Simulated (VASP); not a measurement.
# Br (Cmce) in VASP: further runs

Br is run at these levels: revPBE; tasks: single point.

Program: VASP 6.6.1. These are calculated values, not measurements. Logs are shortened: lines on timing, memory, paths and dates and some standing lists are left out, and cuts for length are marked.

### 1 The cell of the first run

It takes space group Cmce (No. 64, orthorhombic). The conventional cell has a = 10.571 Å, b = 4.717 Å, c = 8.970 Å, α = 90.00°, β = 90.00°, γ = 90.00°. Br (site symmetry m) has 1 Br at 2.36 Å within 3.1 Å.

### 2 Single point, revPBE (55.91 Å³/atom)

Contents of INCAR:

```
  ALGO = Normal
  EDIFF = 1E-6
  ENCUT = 520
  GGA = RE
  ISIF = 2
  ISMEAR = -1
  LASPH = True
  LCHARG = False
  LREAL = False
  LWAVE = False
  NBANDS = 22
  NELM = 80
  PREC = Accurate
  SIGMA = 0.05
```

Contents of KPOINTS:

```
k-points
0
Gamma
  7 7 4
```

Contents of POSCAR:

```
Br
1.0
    5.2854673608     -2.3583810175      0.0000000000
    5.2854673608      2.3583810175      0.0000000000
    0.0000000000      0.0000000000      8.9701870251
Br
4
Direct
    0.8766682431      0.1233317569      0.1143950239
    0.6233317569      0.3766682431      0.6143950239
    0.1233317569      0.8766682431      0.8856049761
    0.3766682431      0.6233317569      0.3856049761
```

Potentials or basis: VASP PAW PBE potentials, release 64 (Br).

The run is started by

```
> cat potpaw_PBE.64/Br/POTCAR > POTCAR
> mpirun -np 1 vasp_std > vasp.out
```

OUTCAR:

```text
EDIFF = 1E-6
   ENCUT = 520
   GGA = RE
   ISIF = 2
   ISMEAR = -1
   LASPH = True
   LREAL = False
   NELM = 80
   PREC = Accurate

 ion  position               nearest neighbor table
   1  0.877  0.123  0.114-   3 2.36
   2  0.623  0.377  0.614-   4 2.36
   3  0.123  0.877  0.886-   1 2.36
   4  0.377  0.623  0.386-   2 2.36

  LATTYP: Found a base centered orthorhombic cell.
 ALAT       =     4.7167620350
 B/A-ratio  =     2.2411422589
 C/A-ratio  =     1.9017679837

  Lattice vectors:

 A1 = (  -5.2854673608,  -2.3583810175,   0.0000000000)
 A2 = (   5.2854673608,  -2.3583810175,   0.0000000000)
 A3 = (   0.0000000000,   0.0000000000,   8.9701870251)

Analysis of symmetry for initial positions (statically):
=====================================================================
 Subroutine PRICEL returns:
 Original cell was already a primitive cell.

 Routine SETGRP: Setting up the symmetry group for a
 base centered orthorhombic supercell.

 Subroutine GETGRP returns: Found  8 space group operations
 (whereof  4 operations were pure point group operations)
 out of a pool of  8 trial point group operations.

The static configuration has the point symmetry C_2h.
 The point group associated with its full space group is D_2h.

Analysis of symmetry for dynamics (positions and initial velocities):
=====================================================================
 Subroutine PRICEL returns:
 Original cell was already a primitive cell.

 Routine SETGRP: Setting up the symmetry group for a
 base centered orthorhombic supercell.

 Subroutine GETGRP returns: Found  8 space group operations
 (whereof  4 operations were pure point group operations)
 out of a pool of  8 trial point group operations.

The dynamic configuration has the point symmetry C_2h.
 The point group associated with its full space group is D_2h.

 Subroutine INISYM returns: Found  8 space group operations
 (whereof  4 operations are pure point group operations),
 and found     1 'primitive' translations

----------------------------------------------------------------------------------------

                                     Primitive cell

  volume of cell :     223.6294

  direct lattice vectors                    reciprocal lattice vectors
     5.285467361 -2.358381018  0.000000000     0.094599014 -0.212009848  0.000000000
     5.285467361  2.358381018  0.000000000     0.094599014  0.212009848  0.000000000
     0.000000000  0.000000000  8.970187025     0.000000000  0.000000000  0.111480396

  length of vectors
     5.787756581  5.787756581  8.970187025     0.232157595  0.232157595  0.111480396

  position of ions in fractional coordinates (direct lattice)
     0.876668243  0.123331757  0.114395024
     0.623331757  0.376668243  0.614395024
     0.123331757  0.876668243  0.885604976
     0.376668243  0.623331757  0.385604976

  ion indices of the primitive-cell ions
   primitive index   ion index
                 1           1
                 2           2
                 3           3
                 4           4

----------------------------------------------------------------------------------------

 KPOINTS: k-points

Automatic generation of k-mesh.
 Grid dimensions read from file:
 generate k-points for:    7    7    4

 Generating k-lattice:

  Cartesian coordinates                     Fractional coordinates (reciprocal lattice)
     0.013514145 -0.030287121  0.000000000     0.142857143 -0.000000000  0.000000000
     0.013514145  0.030287121  0.000000000    -0.000000000  0.142857143  0.000000000
     0.000000000  0.000000000  0.027870099     0.000000000  0.000000000  0.250000000

  Length of vectors
     0.033165371  0.033165371  0.027870099

  Shift w.r.t. Gamma in fractional coordinates (k-lattice)
     0.000000000  0.000000000  0.000000000

 Subroutine IBZKPT returns following result:
 ===========================================

 Found     48 irreducible k-points:

 Following reciprocal coordinates:
            Coordinates               Weight
  0.000000  0.000000  0.000000      1.000000
  0.142857 -0.000000  0.000000      4.000000
  0.285714 -0.000000  0.000000      4.000000
  0.428571 -0.000000  0.000000      4.000000
  0.142857  0.142857  0.000000      2.000000
  0.285714  0.142857  0.000000      4.000000
[... 16 lines left out ...]
  0.428571  0.142857  0.250000      8.000000
 -0.428571  0.142857  0.250000      8.000000
 [... further k-points ...]
   k-points           NKPTS =     48   k-points in BZ     NKDIM =     48   number of bands    NBANDS=     22
   number of dos      NEDOS =    301   number of ions     NIONS =      4
   total plane-waves  NPLWV = 161280
   dimension x,y,z NGX =    48 NGY =   48 NGZ =   70
   dimension x,y,z NGXF=    96 NGYF=   96 NGZF=  140
   ions per type =               4
   NGX,Y,Z   is equivalent  to a cutoff of  13.79, 13.79, 12.97 a.u.
   NGXF,Y,Z  is equivalent  to a cutoff of  27.57, 27.57, 25.95 a.u.
 SYSTEM =  unknown system
   PREC   = accura    normal or accurate (medium, high low for compatibility)
   ISTART =      0    job   : 0-new  1-cont  2-samecut
   ICHARG =      2    charge: 1-file 2-atom 10-const
   ISPIN  =      1    spin polarized calculation?
   LNONCOLLINEAR =      F non collinear calculations
   LSORBIT =      F    spin-orbit coupling
   LASPH  =      T    aspherical Exc in radial PAW
   ENCUT  =  520.0 eV  38.22 Ry    6.18 a.u.  10.76 10.76 16.68*2*pi/ulx,y,z
   NELM   =     80;   NELMIN=  2; NELMDL= -5     # of ELM steps
   EDIFF  = 0.1E-05   stopping-criterion for ELM
   LREAL  =      F    real-space projection
   EDIFFG = 0.1E-04   stopping-criterion for IOM
   NSW    =      0    number of steps for IOM
   IBRION =     -1    ionic relax: 0-MD 1-quasi-New 2-CG
   NFREE  =      0    steps in history (QN), initial steepest desc. (CG)
   ISIF   =      2    stress and relaxation
   ISYM   =      2    0-nonsym 1-usesym 2-fastsym
   POTIM  = 0.5000    time-step for ionic-motion
   TEBEG  =    0.0;   TEEND  =   0.0 temperature during run
   PSTRESS=    0.0 pullay stress
   NELECT =      28.0000    total number of electrons
   NUPDOWN=      -1.0000    fix difference up-down
   EMIN   =  10.00;   EMAX   =-10.00  energy-range for DOS
   EFERMI =   0.00;   METHOD = LEGACY
   ISMEAR =    -1;   SIGMA  =   0.05  broadening in eV -4-tet -1-fermi 0-gaus
   EFERMI_NEDOS =   21; number of points for ismear=-14 and -15
   IALGO  =     38    algorithm
   IMIX   =      4    mixing-type and parameters
     AMIX     =   0.40;   BMIX     =  1.00
     AMIX_MAG =   1.60;   BMIX_MAG =  1.00
  volume/ion in A,a.u.               =      55.91       377.28
  Fermi-wavevector in a.u.,A,eV,Ry     =   0.819001  1.547688  9.126285  0.670763
  Thomas-Fermi vector in A             =   1.929728
   LORBIT       =      0    0 simple, 1 ext, 2 COOP (PROOUT), +10 PAW based schemes
   GGA     = RE    functional components
   LHFCALC =     F    Hartree Fock is set to
   AEXX    =    0.0000 exact exchange contribution
   IVDW    =     0    specifies the selected vdW correction
   LEPSILON=     F    determine dielectric tensor
   LRPA    =     F    only Hartree local field effects (RPA)
 non-spin polarized calculation
  energy-cutoff  :      520.00
  volume of cell :      223.63
 maximum number of plane-waves:      6058
 NGX is ok and might be reduce to    48

 number of electron      28.0000003 magnetization

 Free energy of the ion-electron system (eV)
  ---------------------------------------------------
  ext. energy  EPLUGINS =         0.00000000
  ---------------------------------------------------
  free energy    TOTEN  =        -5.83171848 eV

  energy without entropy =       -5.83171845  energy(sigma->0) =       -5.83171847

 E-fermi :  -2.0795     XC(G=0):  -5.4965

 val. band max:       -2.8946741908   @ k =   0.0000   0.0000   0.0000
 cond. band min:      -1.2871612525   @ k =   0.0000   0.0000   0.0000
 fundamental gap:      1.6075129383
 Fermi energy:        -2.0794773084

 k-point     1 :       0.0000    0.0000    0.0000
  band No.  band energies     occupation
      1     -18.2409      2.00000
      2     -17.9625      2.00000
      3     -15.8731      2.00000
      4     -15.3350      2.00000
      5      -7.4075      2.00000
      6      -6.6153      2.00000
[... 14 lines left out ...]
     21       6.0233      0.00000
     22       6.1818      0.00000

 k-point     2 :       0.1429   -0.0000    0.0000
  band No.  band energies     occupation
      1     -18.2200      2.00000
      2     -17.9682      2.00000
      3     -15.8513      2.00000
      4     -15.3680      2.00000
      5      -7.4070      2.00000
      6      -6.7052      2.00000
[... 14 lines left out ...]
     21       6.1612      0.00000
     22       6.2344      0.00000

 k-point     3 :       0.2857   -0.0000    0.0000
  band No.  band energies     occupation
      1     -18.1649      2.00000
      2     -17.9891      2.00000
      3     -15.7883      2.00000
      4     -15.4564      2.00000
      5      -7.3949      2.00000
      6      -6.9328      2.00000
[... 14 lines left out ...]
     21       6.0349      0.00000
     22       6.0814      0.00000

 k-point     4 :       0.4286   -0.0000    0.0000
  band No.  band energies     occupation
      1     -18.0946      2.00000
      2     -18.0314      2.00000
      3     -15.6915      2.00000
      4     -15.5738      2.00000
      5      -7.3325      2.00000
      6      -7.1751      2.00000
[... 14 lines left out ...]
     21       6.2288      0.00000
     22       6.6259      0.00000

 k-point     5 :       0.1429    0.1429    0.0000
  band No.  band energies     occupation
      1     -18.2403      2.00000
      2     -17.9621      2.00000
      3     -15.8725      2.00000
      4     -15.3350      2.00000
      5      -7.4062      2.00000
      6      -6.6161      2.00000
[... 417 lines left out ...]
 k-point    22 :       0.2857    0.1429    0.2500
  band No.  band energies     occupation
      1     -18.1868      2.00000
      2     -18.0101      2.00000
      3     -15.7755      2.00000
      4     -15.4357      2.00000
      5      -7.3166      2.00000
      6      -6.8269      2.00000
[... 14 lines left out ...]
     21       5.9781      0.00000
     22       6.2644      0.00000

 k-point    23 :       0.4286    0.1429    0.2500
  band No.  band energies     occupation
      1     -18.1405      2.00000
      2     -18.0169      2.00000
      3     -15.7370      2.00000
      4     -15.5037      2.00000
      5      -7.3151      2.00000
      6      -6.9758      2.00000
[... 14 lines left out ...]
     21       6.0661      0.00000
     22       6.4031      0.00000

 k-point    24 :      -0.4286    0.1429    0.2500
  band No.  band energies     occupation
      1     -18.0851      2.00000
      2     -18.0409      2.00000
      3     -15.6737      2.00000
      4     -15.5915      2.00000
      5      -7.2658      2.00000
      6      -7.1458      2.00000
[... 14 lines left out ...]
     21       6.1635      0.00000
     22       6.7879      0.00000

 [... further k-points ...]
[... 5 lines left out ...]
  --------------------------------------------------------------------------------------
  -------------------------------------------------------------------------------------
  Total        0.0346906      0.0017383      0.0127223      0.0000000     -0.0000000      0.0000000
  in kB        0.2485386      0.0124536      0.0911481      0.0000000     -0.0000000      0.0000000
  external PRESSURE =       0.1173801 kB  Pullay stress =       0.0000000 kB

 VOLUME and BASIS-vectors are now :
 -----------------------------------------------------------------------------
  energy-cutoff  :      520.00
  volume of cell :      223.63
      direct lattice vectors                 reciprocal lattice vectors
     5.285467361 -2.358381018  0.000000000     0.094599014 -0.212009848  0.000000000
     5.285467361  2.358381018  0.000000000     0.094599014  0.212009848  0.000000000
     0.000000000  0.000000000  8.970187025     0.000000000  0.000000000  0.111480396

 POSITION                                       TOTAL-FORCE (eV/Angst)
 -----------------------------------------------------------------------------------
      5.28547     -1.77665      1.02614         0.000000      0.000745      0.003817
      5.28547     -0.58173      5.51124         0.000000     -0.000745      0.003817
      5.28547      1.77665      7.94404         0.000000     -0.000745     -0.003817
      5.28547      0.58173      3.45895         0.000000      0.000745     -0.003817
 -----------------------------------------------------------------------------------
    total drift:                               -0.000000     -0.000000     -0.000000

  FREE ENERGIE OF THE ION-ELECTRON SYSTEM (eV)
  ---------------------------------------------------
  free  energy   TOTEN  =        -5.8317184827 eV

  energy  without entropy=       -5.8317184476  energy(sigma->0) =       -5.83171847
```

It took 2.6 min on 1 thread of Intel Xeon 6975P-C (Granite Rapids), shared host; peak memory 0.47 GiB.

What came out:

* Free energy: -5.8317 eV
* Pressure: 0.0 GPa
* Largest force: 0.004 eV/Å
* Band gap on the k mesh: 1.61 eV

Forces on the atoms (eV/Å):
```
Br   0.000  0.001  0.004
Br   0.000 -0.001  0.004
Br   0.000 -0.001 -0.004
Br   0.000  0.001 -0.004
```

Levels at points of the mesh, in eV from the valence-band top:
| k point | band 12 | band 13 | band 14 | band 15 | band 16 | band 17 |
| --- | --- | --- | --- | --- | --- | --- |
| (0.00, 0.00, 0.00) | -0.57 | -0.16 | 0.00 | 1.61 | 2.27 | 5.42 |
| (0.00, 0.00, 0.50) | -0.66 | -0.26 | -0.26 | 1.88 | 1.88 | 5.98 |

Caveat: this functional lacks dispersion, which holds the molecules together, so the pressure and a relaxed volume are unreliable; the PAW data sets were made with another functional, which shifts forces and pressure a little. A k mesh can miss the band edges.

### 3 Single point, revPBE (58.14 Å³/atom)

This run uses another cell than the first one, of 58.14 Å³/atom.

Contents of INCAR:

```
SYSTEM = Br
PREC = Accurate
ENCUT = 520
EDIFF = 1E-7
ISMEAR = -1
SIGMA = 0.05
LREAL = .FALSE.
LASPH = .TRUE.
NELM = 80
ALGO = Normal
ISIF = 2
LWAVE = .FALSE.
LCHARG = .FALSE.
GGA = RE
NBANDS = 22
```

Contents of KPOINTS:

```
regular mesh
0
G
  7 7 4
  0 0 0
```

Contents of POSCAR:

```
Br
1.0
    5.3550209602     -2.3894159057      0.0000000000
    5.3550209602      2.3894159057      0.0000000000
    0.0000000000      0.0000000000      9.0882293385
Br
4
Direct
    0.8766682431      0.1233317569      0.1143950239
    0.6233317569      0.3766682431      0.6143950239
    0.1233317569      0.8766682431      0.8856049761
    0.3766682431      0.6233317569      0.3856049761
```

Potentials or basis: VASP PAW PBE potentials, release 64 (Br).

The run is started by

```
> cat potpaw_PBE.64/Br/POTCAR > POTCAR
> mpirun -np 1 vasp_std > vasp.out
```

It took 2.9 min on 1 thread of Intel Xeon 6975P-C (Granite Rapids), shared host; peak memory 0.5 GiB.

It converged, with:

| Quantity | Value |
| --- | --- |
| Free energy | -5.8181 eV |
| Pressure | -0.5 GPa |
| Largest force | 0.328 eV/Å |
| Band gap on the k mesh | 1.51 eV |

Forces on the atoms (eV/Å):
```
Br   0.000 -0.178 -0.276
Br   0.000  0.178 -0.276
Br   0.000  0.178  0.276
Br   0.000 -0.178  0.276
```

Stress tensor (GPa, compression positive):
```
 0.02  0.00  0.00
 0.00 -0.41  0.00
 0.00  0.00 -1.06
```

Levels at points of the mesh, in eV from the valence-band top:
| k point | band 12 | band 13 | band 14 | band 15 | band 16 | band 17 |
| --- | --- | --- | --- | --- | --- | --- |
| (0.00, 0.00, 0.00) | -0.52 | -0.15 | 0.00 | 1.51 | 2.15 | 5.47 |
| (0.00, 0.00, 0.50) | -0.62 | -0.24 | -0.24 | 1.78 | 1.78 | 6.02 |

Caveat: this functional lacks dispersion, which holds the molecules together, so the pressure and a relaxed volume are unreliable; the PAW data sets were made with another functional, which shifts forces and pressure a little.

(Continued in part 2 of 2.)
